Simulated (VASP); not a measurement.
HfTeSe5, 7 atoms in the cell. The structure is tetragonal, space group P4/mmm (No. 123). The conventional cell has a = 4.225 Å, b = 4.225 Å, c = 9.231 Å, α = 90.00°, β = 90.00°, γ = 90.00°. Within 3.9 Å of Hf (site symmetry 4/mmm) lie 12 Se at 2.99 to 3.04 Å. Te (site symmetry 4/mmm) has 8 Se at 3.22 Å and 4 Te at 4.22 Å within 4.3 Å. Se (site symmetry 4/mmm) has 4 Hf at 2.99 Å and 8 Se at 3.04 Å within 3.9 Å. Se (site symmetry 2mm) has 6 Se at 2.99 to 3.04 Å and 2 Hf at 3.04 Å and 2 Te at 3.22 Å within 3.9 Å. The cell was generated, and may not be a known phase.

| Property | Result |
| --- | --- |
| Program | VASP 6.6.1 |
| Task | single point |
| Functional | PBE |
| Potentials or basis | VASP PAW PBE potentials, release 64 (Hf_pv, Te, Se) |
| Cutoff | 500 eV |
| k mesh | 3 × 3 × 2 |
| Occupations | gaussian, width 0.15 eV |
| Spin | no spin polarisation |
| Dipole correction | no |
| Further INCAR settings | ALGO = Normal; EDIFF = 1e-06; NBANDS = 32 |

Potentials or basis: VASP PAW PBE potentials, release 64 (Hf_pv, Te, Se).

Launch:

```console
$ cat potpaw_PBE.64/Hf_pv/POTCAR potpaw_PBE.64/Te/POTCAR potpaw_PBE.64/Se/POTCAR > POTCAR
$ mpirun -np 1 vasp_std > vasp.out
```

Hardware: 1 thread of Intel(R) Xeon(R) Platinum 8259CL CPU @ 2.50GHz (Skylake/Cascade Lake) (shared host).

Question: Estimate the wall time of this run.

Answer: Wall time 43 s on 1 thread of Intel(R) Xeon(R) Platinum 8259CL CPU @ 2.50GHz (Skylake/Cascade Lake), on a shared host, peak memory 0.26 GiB. Counts: scf iterations 15, k points 6.
